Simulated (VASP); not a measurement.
# CsH in VASP: further runs

Runs on CsH. Level: r2SCAN. Tasks: single point, relaxation of the atoms.

All numbers are computed with VASP 6.6.1; they aren't measurements. Logs are shortened: lines on timing, memory, paths and dates and some standing lists are left out, and cuts for length are marked.

## Step 1: The cell of the first run

The structure is tetragonal, space group P4/mmm (No. 123). Conventional cell: a = 3.818 Å, b = 3.818 Å, c = 3.838 Å, α = 90.00°, β = 90.00°, γ = 90.00°. Cs (site symmetry 4/mmm) has 8 H at 3.31 Å and 6 Cs at 3.82 to 3.84 Å within 4.4 Å. Within 4.4 Å of H (site symmetry 4/mmm) lie 8 Cs at 3.31 Å and 6 H at 3.82 to 3.84 Å.

## Step 2: Single point, r2SCAN (z stretched by +0.5 %, x and y held)

File POSCAR:

```
CsH
1.0
    3.8184085400      0.0000000000      0.0000000000
    0.0000000000      3.8184085400      0.0000000000
    0.0000000000      0.0000000000      3.8375005827
Cs H
1 1
Direct
    0.0000000000      0.0000000000      0.0000000000
    0.5000000000      0.5000000000      0.5000000000
```

File INCAR.step1:

```
PREC     = Accurate       # precision mode
ENCUT    = 550            # plane-wave cutoff, eV
ISMEAR   = 0              # smearing method
SIGMA    = 0.01           # smearing width, eV
LREAL    = False          # projectors in reciprocal space
LASPH    = True           # aspherical terms in the spheres
NELM     = 120            # most SCF steps
NBANDS   = 12             # bands
GGA      = PE             # functional
ALGO     = Normal         # electronic algorithm
EDIFF    = 1E-5           # SCF threshold, eV
LWAVE    = True           # write WAVECAR
LCHARG   = False          # write CHGCAR
GGA_COMPAT= False
```

File INCAR.step2:

```
PREC     = Accurate       # precision mode
ENCUT    = 550            # plane-wave cutoff, eV
EDIFF    = 1E-6           # SCF threshold, eV
ISMEAR   = 0              # smearing method
SIGMA    = 0.01           # smearing width, eV
LREAL    = False          # projectors in reciprocal space
LASPH    = True           # aspherical terms in the spheres
NELM     = 120            # most SCF steps
ALGO     = Normal         # electronic algorithm
ISIF     = 2              # what is computed and relaxed
LWAVE    = False          # write WAVECAR
LCHARG   = False          # write CHGCAR
METAGGA  = R2SCAN         # meta-GGA
LMIXTAU  = True         
NBANDS   = 12             # bands
ISTART   = 1            
GGA_COMPAT= False
```

File KPOINTS:

```
regular mesh
0
Gamma
  6 6 6
```

Potentials or basis: VASP PAW PBE potentials, release 64 (Cs_sv, H).

Started as:

```console
$ cat potpaw_PBE.64/Cs_sv/POTCAR potpaw_PBE.64/H/POTCAR > POTCAR
$ cp INCAR.step1 INCAR
$ mpirun -np 1 vasp_std > vasp.out
$ cp INCAR.step2 INCAR
$ mpirun -np 1 vasp_std > vasp.out
```

OUTCAR:

```text
PREC = Accurate
   ENCUT = 550
   EDIFF = 1E-6
   ISMEAR = 0
   LREAL = False
   LASPH = True
   NELM = 120
   ISIF = 2
   METAGGA = R2SCAN
   ISTART = 1

 ion  position               nearest neighbor table
   1  0.000  0.000  0.000-
   2  0.500  0.500  0.500-

  LATTYP: Found a simple tetragonal cell.
 ALAT       =     3.8184085400
 C/A-ratio  =     1.0050000000

  Lattice vectors:

 A1 = (   3.8184085400,   0.0000000000,   0.0000000000)
 A2 = (   0.0000000000,   3.8184085400,   0.0000000000)
 A3 = (   0.0000000000,   0.0000000000,   3.8375005827)

Analysis of symmetry for initial positions (statically):
=====================================================================
 Subroutine PRICEL returns:
 Original cell was already a primitive cell.

 Routine SETGRP: Setting up the symmetry group for a
 simple tetragonal supercell.

 Subroutine GETGRP returns: Found 16 space group operations
 (whereof 16 operations were pure point group operations)
 out of a pool of 16 trial point group operations.

The static configuration has the point symmetry D_4h.

Analysis of symmetry for dynamics (positions and initial velocities):
=====================================================================
 Subroutine PRICEL returns:
 Original cell was already a primitive cell.

 Routine SETGRP: Setting up the symmetry group for a
 simple tetragonal supercell.

 Subroutine GETGRP returns: Found 16 space group operations
 (whereof 16 operations were pure point group operations)
 out of a pool of 16 trial point group operations.

The dynamic configuration has the point symmetry D_4h.

 Subroutine INISYM returns: Found 16 space group operations
 (whereof 16 operations are pure point group operations),
 and found     1 'primitive' translations

----------------------------------------------------------------------------------------

                                     Primitive cell

  volume of cell :      55.9517

  direct lattice vectors                    reciprocal lattice vectors
     3.818408540  0.000000000  0.000000000     0.261889211  0.000000000  0.000000000
     0.000000000  3.818408540  0.000000000     0.000000000  0.261889211  0.000000000
     0.000000000  0.000000000  3.837500583     0.000000000  0.000000000  0.260586280

  length of vectors
     3.818408540  3.818408540  3.837500583     0.261889211  0.261889211  0.260586280

  position of ions in fractional coordinates (direct lattice)
     0.000000000  0.000000000  0.000000000
     0.500000000  0.500000000  0.500000000

  ion indices of the primitive-cell ions
   primitive index   ion index
                 1           1
                 2           2

----------------------------------------------------------------------------------------

 KPOINTS: regular mesh

Automatic generation of k-mesh.
 Grid dimensions read from file:
 generate k-points for:    6    6    6

 Generating k-lattice:

  Cartesian coordinates                     Fractional coordinates (reciprocal lattice)
     0.043648202  0.000000000  0.000000000     0.166666667  0.000000000  0.000000000
     0.000000000  0.043648202  0.000000000     0.000000000  0.166666667  0.000000000
     0.000000000  0.000000000  0.043431047     0.000000000  0.000000000  0.166666667

  Length of vectors
     0.043648202  0.043648202  0.043431047

  Shift w.r.t. Gamma in fractional coordinates (k-lattice)
     0.000000000  0.000000000  0.000000000

 Subroutine IBZKPT returns following result:
 ===========================================

 Found     40 irreducible k-points:

 Following reciprocal coordinates:
            Coordinates               Weight
  0.000000  0.000000  0.000000      1.000000
  0.166667  0.000000  0.000000      4.000000
  0.333333  0.000000  0.000000      4.000000
  0.500000  0.000000  0.000000      2.000000
  0.166667  0.166667  0.000000      4.000000
  0.333333  0.166667  0.000000      8.000000
[... 16 lines left out ...]
  0.333333  0.000000  0.333333      8.000000
  0.500000  0.000000  0.333333      4.000000
 [... further k-points ...]
   k-points           NKPTS =     40   k-points in BZ     NKDIM =     40   number of bands    NBANDS=     12
   number of dos      NEDOS =    301   number of ions     NIONS =      2
   total plane-waves  NPLWV =  27000
   dimension x,y,z NGX =    30 NGY =   30 NGZ =   30
   dimension x,y,z NGXF=    60 NGYF=   60 NGZF=   60
   ions per type =               1   1
   NGX,Y,Z   is equivalent  to a cutoff of  13.06, 13.06, 13.00 a.u.
   NGXF,Y,Z  is equivalent  to a cutoff of  26.12, 26.12, 25.99 a.u.
 SYSTEM =  unknown system
   PREC   = accura    normal or accurate (medium, high low for compatibility)
   ISTART =      1    job   : 0-new  1-cont  2-samecut
   ICHARG =      0    charge: 1-file 2-atom 10-const
   ISPIN  =      1    spin polarized calculation?
   LNONCOLLINEAR =      F non collinear calculations
   LSORBIT =      F    spin-orbit coupling
   LASPH  =      T    aspherical Exc in radial PAW
   ENCUT  =  550.0 eV  40.42 Ry    6.36 a.u.   7.30  7.30  7.34*2*pi/ulx,y,z
   NELM   =    120;   NELMIN=  2; NELMDL=  0     # of ELM steps
   EDIFF  = 0.1E-05   stopping-criterion for ELM
   LREAL  =      F    real-space projection
   EDIFFG = 0.1E-04   stopping-criterion for IOM
   NSW    =      0    number of steps for IOM
   IBRION =     -1    ionic relax: 0-MD 1-quasi-New 2-CG
   NFREE  =      0    steps in history (QN), initial steepest desc. (CG)
   ISIF   =      2    stress and relaxation
   ISYM   =      2    0-nonsym 1-usesym 2-fastsym
   POTIM  = 0.5000    time-step for ionic-motion
   TEBEG  =    0.0;   TEEND  =   0.0 temperature during run
   PSTRESS=    0.0 pullay stress
   NELECT =      10.0000    total number of electrons
   NUPDOWN=      -1.0000    fix difference up-down
   EMIN   =  10.00;   EMAX   =-10.00  energy-range for DOS
   EFERMI =   0.00;   METHOD = LEGACY
   ISMEAR =     0;   SIGMA  =   0.01  broadening in eV -4-tet -1-fermi 0-gaus
   EFERMI_NEDOS =   21; number of points for ismear=-14 and -15
   IALGO  =     38    algorithm
   IMIX   =      4    mixing-type and parameters
     AMIX     =   0.40;   BMIX     =  1.00
     AMIX_MAG =   1.60;   BMIX_MAG =  1.00
  volume/ion in A,a.u.               =      27.98       188.79
  Fermi-wavevector in a.u.,A,eV,Ry     =   0.922155  1.742620 11.569975  0.850369
  Thomas-Fermi vector in A             =   2.047650
   LORBIT       =      0    0 simple, 1 ext, 2 COOP (PROOUT), +10 PAW based schemes
   METAGGA = R2SCAN    functional components
   LHFCALC =     F    Hartree Fock is set to
   AEXX    =    0.0000 exact exchange contribution
   IVDW    =     0    specifies the selected vdW correction
   LEPSILON=     F    determine dielectric tensor
   LRPA    =     F    only Hartree local field effects (RPA)
 non-spin polarized calculation
 Gauss-broadening in eV      SIGMA  =   0.01
  energy-cutoff  :      550.00
  volume of cell :       55.95
 maximum number of plane-waves:      1655
 NGX is ok and might be reduce to    30

 number of electron      10.0000003 magnetization

 Free energy of the ion-electron system (eV)
  ---------------------------------------------------
  ext. energy  EPLUGINS =         0.00000000
  ---------------------------------------------------
  free energy    TOTEN  =       -28.95657581 eV

  energy without entropy =      -28.95657581  energy(sigma->0) =      -28.95657581

 E-fermi :   0.5239     XC(G=0):  -8.2521

 val. band max:        0.4579770542   @ k =   0.5000   0.5000   0.5000
 cond. band min:       3.5870605440   @ k =   0.5000   0.5000   0.5000
 fundamental gap:      3.1290834898
 Fermi energy:         0.5239193257

 k-point     1 :       0.0000    0.0000    0.0000
  band No.  band energies     occupation
      1     -22.0312      2.00000
      2      -7.7446      2.00000
      3      -7.7226      2.00000
      4      -7.7226      2.00000
      5      -1.4379      2.00000
      6       4.2609      0.00000
      7       4.2664      0.00000
      8       8.3907      0.00000
      9      10.3875      0.00000
     10      10.3875      0.00000
     11      10.4295      0.00000
     12      11.4849      0.00000

 k-point     2 :       0.1667    0.0000    0.0000
  band No.  band energies     occupation
      1     -21.9914      2.00000
      2      -8.1645      2.00000
      3      -7.7066      2.00000
      4      -7.6849      2.00000
      5      -1.0521      2.00000
      6       4.4282      0.00000
      7       4.7389      0.00000
      8       7.8135      0.00000
      9       8.8736      0.00000
     10       8.9330      0.00000
     11      10.4856      0.00000
     12      12.2042      0.00000

 k-point     3 :       0.3333    0.0000    0.0000
  band No.  band energies     occupation
      1     -21.9099      2.00000
      2      -8.9137      2.00000
      3      -7.6288      2.00000
      4      -7.6076      2.00000
      5      -0.2729      2.00000
      6       4.3183      0.00000
      7       4.8191      0.00000
      8       7.4932      0.00000
      9       7.5571      0.00000
     10       9.2019      0.00000
     11      10.6984      0.00000
     12      11.6206      0.00000
[... 286 lines left out ...]
 k-point    23 :       0.3333    0.0000    0.3333
  band No.  band energies     occupation
      1     -21.7986      2.00000
      2      -8.7351      2.00000
      3      -8.6596      2.00000
      4      -7.5053      2.00000
      5      -0.3951      2.00000
      6       4.7031      0.00000
      7       6.8720      0.00000
      8       7.2016      0.00000
      9       7.9989      0.00000
     10       8.4616      0.00000
     11       8.8063      0.00000
     12      10.8840      0.00000

 k-point    24 :       0.5000    0.0000    0.3333
  band No.  band energies     occupation
      1     -21.7583      2.00000
      2      -9.0193      2.00000
      3      -8.6108      2.00000
      4      -7.4686      2.00000
      5      -0.5116      2.00000
      6       4.9992      0.00000
      7       6.6560      0.00000
      8       7.3506      0.00000
      9       7.7080      0.00000
     10       8.5287      0.00000
     11       9.1343      0.00000
     12      11.4975      0.00000

 [... further k-points ...]

------------------------ aborting loop because EDIFF is reached ----------------------------------------

  FORCE on cell =-STRESS in cart. coord.  units (eV):
  Direction    XX          YY          ZZ          XY          YZ          ZX
  --------------------------------------------------------------------------------------
  -------------------------------------------------------------------------------------
  Total        0.0102510      0.0102510     -0.0664596      0.0000000      0.0000000      0.0000000
  in kB        0.2935383      0.2935383     -1.9030721      0.0000000      0.0000000      0.0000000
  external PRESSURE =      -0.4386652 kB  Pullay stress =       0.0000000 kB

 VOLUME and BASIS-vectors are now :
 -----------------------------------------------------------------------------
  energy-cutoff  :      550.00
  volume of cell :       55.95
      direct lattice vectors                 reciprocal lattice vectors
     3.818408540  0.000000000  0.000000000     0.261889211  0.000000000  0.000000000
     0.000000000  3.818408540  0.000000000     0.000000000  0.261889211  0.000000000
     0.000000000  0.000000000  3.837500583     0.000000000  0.000000000  0.260586280

 POSITION                                       TOTAL-FORCE (eV/Angst)
 -----------------------------------------------------------------------------------
      0.00000      0.00000      0.00000         0.000000      0.000000      0.000000
      1.90920      1.90920      1.91875         0.000000      0.000000      0.000000
 -----------------------------------------------------------------------------------
    total drift:                                0.000000      0.000000     -0.000000

  FREE ENERGIE OF THE ION-ELECTRON SYSTEM (eV)
  ---------------------------------------------------
  free  energy   TOTEN  =       -28.9565758058 eV

  energy  without entropy=      -28.9565758058  energy(sigma->0) =      -28.95657581
```

It took 88 s on 1 thread of Intel Xeon (Emerald Rapids), shared host; peak memory 0.18 GiB.

What came out:

```
Free energy            : -28.9566 eV
Pressure               : 0.0 GPa
Band gap on the k mesh : 3.13 eV
```

Caveat: the cell differs from its parent crystal (z stretched by +0.5 %, x and y held); the PAW data sets were made with another functional, which shifts forces and pressure a little; spin-orbit coupling is left out, which moves the levels of the heavy elements.

## Step 3: Single point, r2SCAN (-0.01, -0.01] A)

File POSCAR:

```
CsH
1.0
    3.8184085400      0.0000000000      0.0000000000
    0.0000000000      3.8184085400      0.0000000000
    0.0000000000      0.0000000000      3.8184085400
Cs H
1 1
Direct
   -0.0026188921     -0.0026188921     -0.0026188921
    0.5000000000      0.5000000000      0.5000000000
```

File INCAR.step1:

```
SYSTEM = CsH
ALGO = Normal
EDIFF = 1E-5
ENCUT = 550
GGA = PE
GGA_COMPAT = .FALSE.
ISMEAR = 0
LASPH = .TRUE.
LCHARG = .FALSE.
LREAL = .FALSE.
LWAVE = .TRUE.
NBANDS = 12
NELM = 120
PREC = Accurate
SIGMA = 0.01
```

File INCAR.step2:

```
SYSTEM = CsH
ALGO = Normal
EDIFF = 1E-6
ENCUT = 550
GGA_COMPAT = .FALSE.
ISIF = 2
ISMEAR = 0
ISTART = 1
LASPH = .TRUE.
LCHARG = .FALSE.
LMIXTAU = .TRUE.
LREAL = .FALSE.
LWAVE = .FALSE.
METAGGA = R2SCAN
NBANDS = 12
NELM = 120
PREC = Accurate
SIGMA = 0.01
```

File KPOINTS:

```
k-points
0
G
  6 6 6
  0 0 0
```

Potentials or basis: VASP PAW PBE potentials, release 64 (Cs_sv, H).

Started as:

```console
$ cat potpaw_PBE.64/Cs_sv/POTCAR potpaw_PBE.64/H/POTCAR > POTCAR
$ cp INCAR.step1 INCAR
$ mpirun -np 1 vasp_std > vasp.out
$ cp INCAR.step2 INCAR
$ mpirun -np 1 vasp_std > vasp.out
```

Wall time 55 s (1 thread of Intel Xeon 8481C, shared host); peak memory 0.18 GiB.

The run converged. Its results:

| Property | Result |
| --- | --- |
| Free energy | -28.9566 eV |
| Pressure | 0.0 GPa |
| Largest force | 0.009 eV/Å |
| Band gap on the k mesh | 3.15 eV |

Forces on the atoms (eV/Å):
```
Cs   0.005  0.005  0.005
H   -0.005 -0.005 -0.005
```

Levels at points of the mesh, in eV from the valence-band top:
```tsv
k point	band 2	band 3	band 4	band 5	band 6	band 7	band 8	band 9
(0.00, 0.00, 0.00)	-8.17	-8.17	-8.17	-1.90	3.81	3.81	7.98	9.98
(0.50, 0.00, 0.00)	-9.70	-8.02	-8.02	-0.25	3.21	4.60	6.60	6.60
(0.50, 0.50, 0.00)	-9.38	-9.38	-7.88	-1.23	5.00	6.84	7.42	7.43
(0.50, 0.50, 0.50)	-9.16	-9.16	-9.16	0.00	3.15	3.15	3.15	12.25
```

Caveat: the cell differs from its parent crystal (-0.01, -0.01] A); the PAW data sets were made with another functional, which shifts forces and pressure a little; spin-orbit coupling is left out, which moves the levels of the heavy elements.

## Step 4: Single point, r2SCAN (equal xy, yz and zx engineering shears of -0.5 %)

File POSCAR:

```
CsH
1.0
    3.8184085400     -0.0095460214     -0.0095460214
   -0.0095460214      3.8184085400     -0.0095460214
   -0.0095460214     -0.0095460214      3.8184085400
Cs H
1 1
Direct
    0.0000000000      0.0000000000      0.0000000000
    0.5000000000      0.5000000000      0.5000000000
```

File INCAR.step1:

```
ALGO = Normal
EDIFF = 1E-5
ENCUT = 550
GGA = PE
GGA_COMPAT = F
ISMEAR = 0
LASPH = T
LCHARG = F
LREAL = F
LWAVE = T
NBANDS = 12
NELM = 120
PREC = Accurate
SIGMA = 0.01
```

File INCAR.step2:

```
ALGO = Normal
EDIFF = 1E-6
ENCUT = 550
GGA_COMPAT = F
ISIF = 2
ISMEAR = 0
ISTART = 1
LASPH = T
LCHARG = F
LMIXTAU = T
LREAL = F
LWAVE = F
METAGGA = R2SCAN
NBANDS = 12
NELM = 120
PREC = Accurate
SIGMA = 0.01
```

File KPOINTS:

```
k-points
0
Gamma
  6 6 6
```

Started as:

```console
$ cat potpaw_PBE.64/Cs_sv/POTCAR potpaw_PBE.64/H/POTCAR > POTCAR
$ cp INCAR.step1 INCAR
$ mpirun -np 1 vasp_std > vasp.out
$ cp INCAR.step2 INCAR
$ mpirun -np 1 vasp_std > vasp.out
```

Run time: 52 s. Hardware: 1 thread of Intel Xeon 8481C, shared host; peak memory 0.18 GiB.

The run converged. Its results:

| Item | Value |
| --- | --- |
| Free energy | -28.9566 eV |
| Pressure | 0.0 GPa |
| Band gap on the k mesh | 3.14 eV |

Levels at points of the mesh, in eV from the valence-band top:
```tsv
k point	band 1	band 2	band 3	band 4	band 5	band 6	band 7	band 8	band 9	band 10
(0.00, 0.00, 0.00)	-22.48	-8.18	-8.17	-8.17	-1.90	3.81	3.81	7.97	9.97	9.98
(0.50, 0.00, 0.00)	-22.32	-9.70	-8.02	-8.02	-0.25	3.21	4.60	6.59	6.61	10.40
(0.50, 0.50, 0.00)	-22.17	-9.39	-9.38	-7.88	-1.23	4.99	6.84	7.40	7.45	7.56
(0.50, 0.50, 0.50)	-22.02	-9.16	-9.16	-9.15	0.00	3.14	3.14	3.18	12.24	12.24
```

Caveat: the cell differs from its parent crystal (equal xy, yz and zx engineering shears of -0.5 %); the PAW data sets were made with another functional, which shifts forces and pressure a little; spin-orbit coupling is left out, which moves the levels of the heavy elements.

[end of part 1 of 2]
